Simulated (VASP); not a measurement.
# AlAs (F-43m) in VASP: settings compared

AlAs is run at these levels: AM05, LDA; tasks: single point, vibrations by perturbation theory.

Program: VASP 6.6.1. These are calculated values, not measurements. Logs are shortened: lines on timing, memory, paths and dates and some standing lists are left out, and cuts for length are marked.

## (1) The cell of the first run

Symmetry: F-43m, No. 216, cubic system. The conventional cell has a = 5.661 Å, b = 5.661 Å, c = 5.661 Å, α = 90.00°, β = 90.00°, γ = 90.00°. Within 3.2 Å of As (site symmetry -43m) lie 4 Al at 2.45 Å. Within 3.2 Å of Al (site symmetry -43m) lie 4 As at 2.45 Å.

## (2) Single point, AM05

File POSCAR:

```
AlAs
1.0
    0.0000000000      2.8304000000      2.8304000000
    2.8304000000      0.0000000000      2.8304000000
    2.8304000000      2.8304000000      0.0000000000
As Al
1 1
Direct
    0.7500000000      0.7500000000      0.7500000000
    0.0000000000      0.0000000000      0.0000000000
```

File INCAR.step1:

```
  GGA = AM
  ISMEAR = 0
  SIGMA = 0.03
  LWAVE = F
  LCHARG = T
  NBANDS = 20
  PREC = Accurate
  LASPH = T
  LREAL = F
  ALGO = Normal
  EDIFF = 1E-6
  NELM = 120
  GGA_COMPAT = F
  ENCUT = 480
  EFERMI = MIDGAP
```

File KPOINTS.step1:

```
k-points
0
Gamma
  7 7 7
```

File INCAR.step2:

```
  GGA = AM
  ISMEAR = -5
  LWAVE = F
  LCHARG = F
  NBANDS = 20
  PREC = Accurate
  LASPH = T
  LREAL = F
  ALGO = Normal
  EDIFF = 1E-6
  NELM = 120
  GGA_COMPAT = F
  ENCUT = 480
  EFERMI = MIDGAP
  NEDOS = 4001
  LORBIT = 11
  EMIN = -12.398
  EMAX = 12.602
  ICHARG = 11
```

File KPOINTS.step2:

```
Automatic mesh
0
Gamma
  20 20 20
  0 0 0
```

Potentials or basis: VASP PAW PBE potentials, release 64 (As, Al).

Started as:

```
> cat potpaw_PBE.64/As/POTCAR potpaw_PBE.64/Al/POTCAR > POTCAR
> cp INCAR.step1 INCAR
> cp KPOINTS.step1 KPOINTS
> mpirun -np 1 vasp_std > vasp.out
> cp INCAR.step2 INCAR
> cp KPOINTS.step2 KPOINTS
> mpirun -np 1 vasp_std > vasp.out
```

OUTCAR:

```text
GGA = AM
   ISMEAR = -5
   PREC = Accurate
   LASPH = T
   LREAL = F
   EDIFF = 1E-6
   NELM = 120
   ENCUT = 480
   EFERMI = MIDGAP
   LORBIT = 11
   EMIN = -12.398
   ICHARG = 11

 ion  position               nearest neighbor table
   1  0.750  0.750  0.750-   2 2.45   2 2.45   2 2.45   2 2.45
   2  0.000  0.000  0.000-   1 2.45   1 2.45   1 2.45   1 2.45

  LATTYP: Found a face centered cubic cell.
 ALAT       =     5.6608000000

  Lattice vectors:

 A1 = (   0.0000000000,   2.8304000000,   2.8304000000)
 A2 = (   2.8304000000,   0.0000000000,   2.8304000000)
 A3 = (   2.8304000000,   2.8304000000,   0.0000000000)

Analysis of symmetry for initial positions (statically):
=====================================================================
 Subroutine PRICEL returns:
 Original cell was already a primitive cell.

 Routine SETGRP: Setting up the symmetry group for a
 face centered cubic supercell.

 Subroutine GETGRP returns: Found 24 space group operations
 (whereof 24 operations were pure point group operations)
 out of a pool of 48 trial point group operations.

The static configuration has the point symmetry T_d .

Analysis of symmetry for dynamics (positions and initial velocities):
=====================================================================
 Subroutine PRICEL returns:
 Original cell was already a primitive cell.

 Routine SETGRP: Setting up the symmetry group for a
 face centered cubic supercell.

 Subroutine GETGRP returns: Found 24 space group operations
 (whereof 24 operations were pure point group operations)
 out of a pool of 48 trial point group operations.

The dynamic configuration has the point symmetry T_d .

 Subroutine INISYM returns: Found 24 space group operations
 (whereof 24 operations are pure point group operations),
 and found     1 'primitive' translations

----------------------------------------------------------------------------------------

                                     Primitive cell

  volume of cell :      45.3496

  direct lattice vectors                    reciprocal lattice vectors
     0.000000000  2.830400000  2.830400000    -0.176653477  0.176653477  0.176653477
     2.830400000  0.000000000  2.830400000     0.176653477 -0.176653477  0.176653477
     2.830400000  2.830400000  0.000000000     0.176653477  0.176653477 -0.176653477

  length of vectors
     4.002790067  4.002790067  4.002790067     0.305972797  0.305972797  0.305972797

[... 91 lines left out ...]
   TEBEG  =    0.0;   TEEND  =   0.0 temperature during run

   SCALEE = 1.0000    scale energy and forces
   PSTRESS=    0.0 pullay stress
   NELECT =       8.0000    total number of electrons
   NUPDOWN=      -1.0000    fix difference up-down
   EMIN   = -12.40;   EMAX   = 12.60  energy-range for DOS
   EFERMI =   0.00;   METHOD = MIDGAP
   ISMEAR =    -5;   SIGMA  =   0.20  broadening in eV -4-tet -1-fermi 0-gaus
   EFERMI_NEDOS =   21; number of points for ismear=-14 and -15
   IALGO  =     38    algorithm
   IMIX   =      4    mixing-type and parameters
     AMIX     =   0.40;   BMIX     =  1.00
     AMIX_MAG =   1.60;   BMIX_MAG =  1.00
  volume/ion in A,a.u.               =      22.67       153.02
  Fermi-wavevector in a.u.,A,eV,Ry     =   0.918150  1.735052 11.469706  0.843000
  Thomas-Fermi vector in A             =   2.043199
   LORBIT       =     11    0 simple, 1 ext, 2 COOP (PROOUT), +10 PAW based schemes
   GGA     = AM    functional components
   LHFCALC =     F    Hartree Fock is set to
   AEXX    =    0.0000 exact exchange contribution
   IVDW    =     0    specifies the selected vdW correction
   LEPSILON=     F    determine dielectric tensor
   LRPA    =     F    only Hartree local field effects (RPA)

   CSHIFT  =0.1000    complex shift for real part using Kramers Kronig

   OMEGAMAX=  -1.0    maximum frequency
 non-spin polarized calculation
 Fermi weights with tetrahedron method with Bloechl corrections
  energy-cutoff  :      480.00
  volume of cell :       45.35
 maximum number of plane-waves:      1106
 NGX is ok and might be reduce to    30

 number of electron       8.0000000 magnetization

 Free energy of the ion-electron system (eV)
  ---------------------------------------------------
  ext. energy  EPLUGINS =         0.00000000
  ---------------------------------------------------
  free energy    TOTEN  =        -9.65288890 eV

  energy without entropy =       -9.65288890  energy(sigma->0) =       -9.65288890

 E-fermi :   4.5460     XC(G=0):  -9.0892

 val. band max:        3.8535400720   @ k =   0.0000   0.0000   0.0000
 cond. band min:       5.2384847745   @ k =   0.5000   0.5000   0.0000
 fundamental gap:      1.3849447025
 Fermi energy:         4.5460124232

 k-point     1 :       0.0000    0.0000    0.0000
  band No.  band energies     occupation
      1      -8.0149      2.00000
      2       3.8535      2.00000
      3       3.8535      2.00000
      4       3.8535      2.00000
      5       5.8940      0.00000
      6       8.1126      0.00000
[... 433 lines left out ...]
      3       2.8502      2.00000
      4       3.1850      2.00000
      5       6.3228      0.00000
      6       8.6156      0.00000
[... 8 lines left out ...]
     15      20.8029      0.00000
     16      21.7246      0.00000

 [... further k-points ...]

 [bands above 16 left out]

------------------------ aborting loop because EDIFF is reached ----------------------------------------

  FORCE on cell =-STRESS in cart. coord.  units (eV):
  Direction    XX          YY          ZZ          XY          YZ          ZX
  --------------------------------------------------------------------------------------
  -------------------------------------------------------------------------------------
  Total        0.2775716      0.2775716      0.2775716      0.0000000      0.0000000     -0.0000000
  in kB        9.8064580      9.8064580      9.8064580      0.0000000      0.0000000     -0.0000000
  external PRESSURE =       9.8064580 kB  Pullay stress =       0.0000000 kB

 VOLUME and BASIS-vectors are now :
 -----------------------------------------------------------------------------
  energy-cutoff  :      480.00
  volume of cell :       45.35
      direct lattice vectors                 reciprocal lattice vectors
     0.000000000  2.830400000  2.830400000    -0.176653477  0.176653477  0.176653477
     2.830400000  0.000000000  2.830400000     0.176653477 -0.176653477  0.176653477
     2.830400000  2.830400000  0.000000000     0.176653477  0.176653477 -0.176653477

 POSITION                                       TOTAL-FORCE (eV/Angst)
 -----------------------------------------------------------------------------------
      4.24560      4.24560      4.24560        -0.000000     -0.000000     -0.000000
      0.00000      0.00000      0.00000         0.000000      0.000000      0.000000
 -----------------------------------------------------------------------------------
    total drift:                                0.000000      0.000000      0.000000

  FREE ENERGIE OF THE ION-ELECTRON SYSTEM (eV)
  ---------------------------------------------------
  free  energy   TOTEN  =        -9.6528889041 eV

  energy  without entropy=       -9.6528889041  energy(sigma->0) =       -9.65288890

 total charge

# of ion       s       p       d       tot
------------------------------------------
    1        1.195   1.686   0.024   2.905
    2        0.403   0.369   0.000   0.772
--------------------------------------------------
tot          1.598   2.054   0.024   3.677
```

OUTCAR.step1:

```text
GGA = AM
   ISMEAR = 0
   PREC = Accurate
   LASPH = T
   LREAL = F
   EDIFF = 1E-6
[... 601 lines left out ...]
 -----------------------------------------------------------------------------------
      4.24560      4.24560      4.24560        -0.000000     -0.000000      0.000000
      0.00000      0.00000      0.00000         0.000000      0.000000     -0.000000
 -----------------------------------------------------------------------------------
    total drift:                                0.000000      0.000000      0.000000

  FREE ENERGIE OF THE ION-ELECTRON SYSTEM (eV)
  ---------------------------------------------------
  free  energy   TOTEN  =        -9.6493101204 eV

  energy  without entropy=       -9.6493101204  energy(sigma->0) =       -9.64931012
```

Run time: 54 s. Hardware: 1 thread of Intel Xeon 6975P-C (Granite Rapids), shared host; peak memory 0.28 GiB.

Results:

* Band gap on the k mesh: 1.39 eV (least direct gap 2.04 eV)
* Valence electrons inside the program's atomic spheres: As 2.90; Al 0.77

Caveat: the PAW data sets were made with another functional, which shifts forces and pressure a little.

## (3) Vibrations by perturbation theory, LDA

File INCAR:

```
SYSTEM = AlAs
PREC = Accurate
ENCUT = 500
EDIFF = 1E-8
ISMEAR = 0
SIGMA = 0.01
LREAL = .FALSE.
LASPH = .TRUE.
NELM = 120
ALGO = Normal
ISIF = 2
LWAVE = .FALSE.
LCHARG = .TRUE.
GGA = CA
NBANDS = 11
IBRION = 8
NSW = 1
LEPSILON = .TRUE.
GGA_COMPAT = .FALSE.
```

File KPOINTS:

```
regular mesh
0
G
  6 6 6
  0 0 0
```

POSCAR is that of step 2.

Potentials or basis: VASP PAW LDA potentials, release 64 (As, Al).

Started as:

```
> cat potpaw_LDA.64/As/POTCAR potpaw_LDA.64/Al/POTCAR > POTCAR
> mpirun -np 1 vasp_std > vasp.out
```

OUTCAR:

```text
SYSTEM = AlAs
   PREC = Accurate
   ENCUT = 500
   EDIFF = 1E-8
   ISMEAR = 0
   LREAL = .FALSE.
   LASPH = .TRUE.
   NELM = 120
   ISIF = 2
   GGA = CA
   IBRION = 8
   NSW = 1
   LEPSILON = .TRUE.

 ion  position               nearest neighbor table
   1  0.750  0.750  0.750-   2 2.45   2 2.45   2 2.45   2 2.45
   2  0.000  0.000  0.000-   1 2.45   1 2.45   1 2.45   1 2.45

  LATTYP: Found a face centered cubic cell.
[... 543 lines left out ...]
      0.000000  0.000000  0.000000     0.857488    0.000000    0.000000
[... 21 lines left out ...]
   6 f/i=    0.000680 THz     0.004271 2PiTHz    0.022676 cm-1     0.002811 meV
             X         Y         Z           dx          dy          dz
      4.245600  4.245600  4.245600     0.000000    0.604482    0.608183
      0.000000  0.000000  0.000000     0.000000    0.362698    0.364918

--------------------------------------------------------------------------------------------------------

 MACROSCOPIC STATIC DIELECTRIC TENSOR IONIC CONTRIBUTION
 ------------------------------------------------------
           2.232470     0.000000    -0.000000
           0.000000     2.232470     0.000000
          -0.000000     0.000000     2.232470
 ------------------------------------------------------

 ELASTIC MODULI CONTR FROM IONIC RELAXATION (kBar)
 Direction    XX          YY          ZZ          XY          YZ          ZX
 --------------------------------------------------------------------------------
 XX          -0.0000      0.0000      0.0000     -0.0000      0.0000      0.0000
 YY           0.0000     -0.0000      0.0000     -0.0000     -0.0000     -0.0000
 ZZ           0.0000      0.0000     -0.0000      0.0000     -0.0000      0.0000
 XY          -0.0000     -0.0000      0.0000   -209.1289      0.0000     -0.0000
 YZ           0.0000     -0.0000     -0.0000      0.0000   -209.1289     -0.0000
 ZX           0.0000     -0.0000      0.0000     -0.0000     -0.0000   -209.1289
 --------------------------------------------------------------------------------

 PIEZOELECTRIC TENSOR IONIC CONTR  for field in x, y, z        (C/m^2)
          XX          YY          ZZ          XY          YZ          ZX
  --------------------------------------------------------------------------------
  x     0.00000    -0.00000    -0.00000     0.00000    -0.64294    -0.00000
  y     0.00000    -0.00000     0.00000    -0.00000    -0.00000    -0.64294
  z    -0.00000    -0.00000     0.00000    -0.64294     0.00000    -0.00000
```

Wall time 2.7 min (1 thread of Intel Xeon Platinum 8259CL at 2.50GHz (Skylake/Cascade Lake), shared host); peak memory 0.2 GiB.

What came out:

| Property | Result |
| --- | --- |
| Electronic dielectric tensor (diagonal) | 11.48 |
| Born charges (mean of the diagonal) | As -2.26; Al +2.26 e |
| Highest phonon frequency at Γ, LO-TO splitting left out | 354 cm⁻¹ |

Phonon frequencies in cm⁻¹ (negative: imaginary):
```
              q point        frequencies
(0.000, 0.000, 0.000)  0 0 0 354 354 354
```

Electronic dielectric tensor:
```
11.48  0.00  0.00
 0.00 11.48  0.00
 0.00  0.00 11.48
```

Born effective charge tensors (e):
atom 1, As
```
-2.26  0.00  0.00
 0.00 -2.26  0.00
 0.00  0.00 -2.26
```
atom 2, Al
```
2.26 0.00 0.00
0.00 2.26 0.00
0.00 0.00 2.26
```
